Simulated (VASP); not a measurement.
# C (Fd-3m) in VASP: single point with LDA

Aim: the single point of C with LDA.

All numbers are computed with VASP 6.6.1; they aren't measurements. Logs are shortened: lines on timing, memory, paths and dates and some standing lists are left out, and cuts for length are marked.

## Step 1: The cell of the first run

It takes space group Fd-3m (No. 227, cubic). The conventional cell has a = 3.531 Å, b = 3.531 Å, c = 3.531 Å, α = 90.00°, β = 90.00°, γ = 90.00°. Within 2.0 Å of C (site symmetry -43m) lie 4 C at 1.53 Å.

## Step 2: Single point, LDA

File INCAR:

```
SYSTEM = C
PREC = Accurate
ENCUT = 600
EDIFF = 1E-6
ISMEAR = 0
SIGMA = 0.02
LREAL = .FALSE.
LASPH = .TRUE.
NELM = 120
ALGO = Normal
ISIF = 2
LWAVE = .FALSE.
LCHARG = .FALSE.
GGA = CA
NBANDS = 11
GGA_COMPAT = .FALSE.
```

File KPOINTS:

```
Automatic mesh
0
G
  12 12 12
  0 0 0
```

File POSCAR:

```
C
1.0
    0.0000000000      1.7657234628      1.7657234628
    1.7657234628      0.0000000000      1.7657234628
    1.7657234628      1.7657234628      0.0000000000
C
2
Direct
    0.0000000000      0.0000000000      0.0000000000
    0.2500000000      0.2500000000      0.2500000000
```

Potentials or basis: VASP PAW LDA potentials, release 64 (C).

The run is started by

```bash
$ cat potpaw_LDA.64/C/POTCAR > POTCAR
$ mpirun -np 1 vasp_std > vasp.out
```

OUTCAR:

```text
SYSTEM = C
   PREC = Accurate
   ENCUT = 600
   EDIFF = 1E-6
   ISMEAR = 0
   LREAL = .FALSE.
   LASPH = .TRUE.
   NELM = 120
   ISIF = 2
   GGA = CA

 ion  position               nearest neighbor table
   1  0.000  0.000  0.000-   2 1.53   2 1.53   2 1.53   2 1.53
   2  0.250  0.250  0.250-   1 1.53   1 1.53   1 1.53   1 1.53

  LATTYP: Found a face centered cubic cell.
 ALAT       =     3.5314469256

  Lattice vectors:

 A1 = (   0.0000000000,   1.7657234628,   1.7657234628)
 A2 = (   1.7657234628,   0.0000000000,   1.7657234628)
 A3 = (   1.7657234628,   1.7657234628,   0.0000000000)

Analysis of symmetry for initial positions (statically):
=====================================================================
 Subroutine PRICEL returns:
 Original cell was already a primitive cell.

 Routine SETGRP: Setting up the symmetry group for a
 face centered cubic supercell.

 Subroutine GETGRP returns: Found 48 space group operations
 (whereof 24 operations were pure point group operations)
 out of a pool of 48 trial point group operations.

The static configuration has the point symmetry T_d .
 The point group associated with its full space group is O_h .

Analysis of symmetry for dynamics (positions and initial velocities):
=====================================================================
 Subroutine PRICEL returns:
 Original cell was already a primitive cell.

 Routine SETGRP: Setting up the symmetry group for a
 face centered cubic supercell.

 Subroutine GETGRP returns: Found 48 space group operations
 (whereof 24 operations were pure point group operations)
 out of a pool of 48 trial point group operations.

The dynamic configuration has the point symmetry T_d .
 The point group associated with its full space group is O_h .

 Subroutine INISYM returns: Found 48 space group operations
 (whereof 24 operations are pure point group operations),
 and found     1 'primitive' translations

----------------------------------------------------------------------------------------

                                     Primitive cell

  volume of cell :      11.0103

  direct lattice vectors                    reciprocal lattice vectors
     0.000000000  1.765723463  1.765723463    -0.283170049  0.283170049  0.283170049
     1.765723463  0.000000000  1.765723463     0.283170049 -0.283170049  0.283170049
     1.765723463  1.765723463  0.000000000     0.283170049  0.283170049 -0.283170049

  length of vectors
     2.497110068  2.497110068  2.497110068     0.490464913  0.490464913  0.490464913

  position of ions in fractional coordinates (direct lattice)
     0.000000000  0.000000000  0.000000000
     0.250000000  0.250000000  0.250000000

  ion indices of the primitive-cell ions
   primitive index   ion index
                 1           1
                 2           2

----------------------------------------------------------------------------------------

 KPOINTS: Automatic mesh

Automatic generation of k-mesh.
 Grid dimensions read from file:
 generate k-points for:   12   12   12

 Generating k-lattice:

  Cartesian coordinates                     Fractional coordinates (reciprocal lattice)
    -0.023597504  0.023597504  0.023597504     0.083333333  0.000000000  0.000000000
     0.023597504 -0.023597504  0.023597504     0.000000000  0.083333333  0.000000000
     0.023597504  0.023597504 -0.023597504     0.000000000  0.000000000  0.083333333

  Length of vectors
     0.040872076  0.040872076  0.040872076

  Shift w.r.t. Gamma in fractional coordinates (k-lattice)
     0.000000000  0.000000000  0.000000000

 Subroutine IBZKPT returns following result:
 ===========================================

 Found     72 irreducible k-points:

 Following reciprocal coordinates:
            Coordinates               Weight
  0.000000  0.000000  0.000000      1.000000
  0.083333  0.000000  0.000000      8.000000
  0.166667  0.000000  0.000000      8.000000
  0.250000  0.000000  0.000000      8.000000
  0.333333  0.000000  0.000000      8.000000
  0.416667  0.000000  0.000000      8.000000
[... 16 lines left out ...]
  0.500000  0.166667  0.000000     24.000000
 -0.416667  0.166667  0.000000     24.000000
 [... further k-points ...]
   k-points           NKPTS =     72   k-points in BZ     NKDIM =     72   number of bands    NBANDS=     11
   number of dos      NEDOS =    301   number of ions     NIONS =      2
   total plane-waves  NPLWV =   8000
   dimension x,y,z NGX =    20 NGY =   20 NGZ =   20
   dimension x,y,z NGXF=    40 NGYF=   40 NGZF=   40
   ions per type =               2
   NGX,Y,Z   is equivalent  to a cutoff of  13.32, 13.32, 13.32 a.u.
   NGXF,Y,Z  is equivalent  to a cutoff of  26.63, 26.63, 26.63 a.u.
 SYSTEM =  C
   PREC   = accura    normal or accurate (medium, high low for compatibility)
   ISTART =      0    job   : 0-new  1-cont  2-samecut
   ICHARG =      2    charge: 1-file 2-atom 10-const
   ISPIN  =      1    spin polarized calculation?
   LNONCOLLINEAR =      F non collinear calculations
   LSORBIT =      F    spin-orbit coupling
   LASPH  =      T    aspherical Exc in radial PAW
   ENCUT  =  600.0 eV  44.10 Ry    6.64 a.u.   4.99  4.99  4.99*2*pi/ulx,y,z
   NELM   =    120;   NELMIN=  2; NELMDL= -5     # of ELM steps
   EDIFF  = 0.1E-05   stopping-criterion for ELM
   LREAL  =      F    real-space projection
   EDIFFG = 0.1E-04   stopping-criterion for IOM
   NSW    =      0    number of steps for IOM
   IBRION =     -1    ionic relax: 0-MD 1-quasi-New 2-CG
   NFREE  =      0    steps in history (QN), initial steepest desc. (CG)
   ISIF   =      2    stress and relaxation
   ISYM   =      2    0-nonsym 1-usesym 2-fastsym
   POTIM  = 0.5000    time-step for ionic-motion
   TEBEG  =    0.0;   TEEND  =   0.0 temperature during run
   PSTRESS=    0.0 pullay stress
   NELECT =       8.0000    total number of electrons
   NUPDOWN=      -1.0000    fix difference up-down
   EMIN   =  10.00;   EMAX   =-10.00  energy-range for DOS
   EFERMI =   0.00;   METHOD = LEGACY
   ISMEAR =     0;   SIGMA  =   0.02  broadening in eV -4-tet -1-fermi 0-gaus
   EFERMI_NEDOS =   21; number of points for ismear=-14 and -15
   IALGO  =     38    algorithm
   IMIX   =      4    mixing-type and parameters
     AMIX     =   0.40;   BMIX     =  1.00
     AMIX_MAG =   1.60;   BMIX_MAG =  1.00
  volume/ion in A,a.u.               =       5.51        37.15
  Fermi-wavevector in a.u.,A,eV,Ry     =   1.471766  2.781235 29.471519  2.166096
  Thomas-Fermi vector in A             =   2.586862
   LORBIT       =      0    0 simple, 1 ext, 2 COOP (PROOUT), +10 PAW based schemes
   GGA     = CA    functional components
   LHFCALC =     F    Hartree Fock is set to
   AEXX    =    0.0000 exact exchange contribution
   IVDW    =     0    specifies the selected vdW correction
   LEPSILON=     F    determine dielectric tensor
   LRPA    =     F    only Hartree local field effects (RPA)
 non-spin polarized calculation
 Gauss-broadening in eV      SIGMA  =   0.02
  energy-cutoff  :      600.00
  volume of cell :       11.01
 maximum number of plane-waves:       380
   NGX =  9   NGY =  9   NGZ =  9

 number of electron       7.9999998 magnetization

 Free energy of the ion-electron system (eV)
  ---------------------------------------------------
  ext. energy  EPLUGINS =         0.00000000
  ---------------------------------------------------
  free energy    TOTEN  =       -20.25205694 eV

  energy without entropy =      -20.25205694  energy(sigma->0) =      -20.25205694

 E-fermi :  10.4210     XC(G=0): -13.6444

 val. band max:       10.1633044590   @ k =   0.0000   0.0000   0.0000
 cond. band min:      14.3613472402   @ k =   0.3333   0.3333   0.0000
 fundamental gap:      4.1980427812
 Fermi energy:        10.4209514383

 k-point     1 :       0.0000    0.0000    0.0000
  band No.  band energies     occupation
      1     -11.5561      2.00000
      2      10.1633      2.00000
      3      10.1633      2.00000
      4      10.1633      2.00000
      5      15.7902      0.00000
      6      15.7902      0.00000
      7      15.7902      0.00000
      8      24.4067      0.00000
      9      29.5636      0.00000
     10      37.1311      0.00000
     11      37.1311      0.00000

 k-point     2 :       0.0833    0.0000    0.0000
  band No.  band energies     occupation
      1     -11.3602      2.00000
      2       8.9215      2.00000
      3       9.8307      2.00000
      4       9.8307      2.00000
      5      16.2249      0.00000
      6      16.2249      0.00000
      7      16.5437      0.00000
      8      24.5145      0.00000
      9      29.8753      0.00000
     10      34.8025      0.00000
     11      34.8025      0.00000

 k-point     3 :       0.1667    0.0000    0.0000
  band No.  band energies     occupation
      1     -10.7744      2.00000
      2       6.3606      2.00000
      3       9.1112      2.00000
      4       9.1112      2.00000
      5      17.1641      0.00000
      6      17.1641      0.00000
      7      17.7377      0.00000
      8      24.8189      0.00000
      9      30.5267      0.00000
     10      33.1573      0.00000
     11      33.1573      0.00000

 k-point     4 :       0.2500    0.0000    0.0000
  band No.  band energies     occupation
      1      -9.8060      2.00000
      2       3.4868      2.00000
      3       8.3721      2.00000
      4       8.3721      2.00000
      5      18.0301      0.00000
      6      18.0301      0.00000
      7      18.6334      0.00000
      8      25.2360      0.00000
      9      30.9685      0.00000
     10      32.7307      0.00000
     11      32.7307      0.00000
[... 239 lines left out ...]
 k-point    22 :       0.4167    0.1667    0.0000
  band No.  band energies     occupation
      1      -7.2903      2.00000
      2       0.2612      2.00000
      3       5.8500      2.00000
      4       5.9985      2.00000
      5      16.9014      0.00000
      6      21.2874      0.00000
      7      21.6435      0.00000
      8      22.9853      0.00000
      9      31.2859      0.00000
     10      32.9684      0.00000
     11      37.8516      0.00000

 k-point    23 :       0.5000    0.1667    0.0000
  band No.  band energies     occupation
      1      -5.6346      2.00000
      2      -2.0611      2.00000
      3       5.1111      2.00000
      4       6.0910      2.00000
      5      17.3144      0.00000
      6      21.0023      0.00000
      7      21.8299      0.00000
      8      24.5787      0.00000
      9      30.3560      0.00000
     10      34.2731      0.00000
     11      37.0070      0.00000

 k-point    24 :      -0.4167    0.1667    0.0000
  band No.  band energies     occupation
      1      -5.1603      2.00000
      2      -2.6235      2.00000
      3       4.6071      2.00000
      4       6.4819      2.00000
      5      17.7607      0.00000
      6      20.5027      0.00000
      7      21.8134      0.00000
      8      25.7640      0.00000
      9      29.6689      0.00000
     10      34.5577      0.00000
     11      34.9821      0.00000

 [... further k-points ...]
[... 5 lines left out ...]
  --------------------------------------------------------------------------------------
  -------------------------------------------------------------------------------------
  Total        0.0651087      0.0651087      0.0651087      0.0000000      0.0000000     -0.0000000
  in kB        9.4743981      9.4743981      9.4743981      0.0000000      0.0000000     -0.0000000
  external PRESSURE =       9.4743981 kB  Pullay stress =       0.0000000 kB

 VOLUME and BASIS-vectors are now :
 -----------------------------------------------------------------------------
  energy-cutoff  :      600.00
  volume of cell :       11.01
      direct lattice vectors                 reciprocal lattice vectors
     0.000000000  1.765723463  1.765723463    -0.283170049  0.283170049  0.283170049
     1.765723463  0.000000000  1.765723463     0.283170049 -0.283170049  0.283170049
     1.765723463  1.765723463  0.000000000     0.283170049  0.283170049 -0.283170049

 POSITION                                       TOTAL-FORCE (eV/Angst)
 -----------------------------------------------------------------------------------
      0.00000      0.00000      0.00000         0.000000      0.000000      0.000000
      0.88286      0.88286      0.88286        -0.000000     -0.000000     -0.000000
 -----------------------------------------------------------------------------------
    total drift:                                0.000000      0.000000      0.000000

  FREE ENERGIE OF THE ION-ELECTRON SYSTEM (eV)
  ---------------------------------------------------
  free  energy   TOTEN  =       -20.2520569420 eV

  energy  without entropy=      -20.2520569420  energy(sigma->0) =      -20.25205694
```

Run time: 7.9 s. Hardware: 1 thread of Intel Xeon 8481C, shared host; peak memory 0.11 GiB.

What came out:

```
Free energy            : -20.2521 eV
Pressure               : 0.9 GPa
Band gap on the k mesh : 4.20 eV (least direct gap 5.63 eV)
```

Levels at points of the mesh, in eV from the valence-band top:
```tsv
k point	band 1	band 2	band 3	band 4	band 5	band 6	band 7	band 8	band 9
(0.00, 0.00, 0.00)	-21.72	0.00	0.00	0.00	5.63	5.63	5.63	14.24	19.40
(0.50, 0.00, 0.00)	-15.71	-13.69	-2.87	-2.87	8.51	8.51	9.42	15.68	21.95
(0.50, 0.50, 0.00)	-12.82	-12.82	-6.47	-6.47	4.77	4.77	17.08	17.08	23.48
```

A k mesh can miss the band edges.
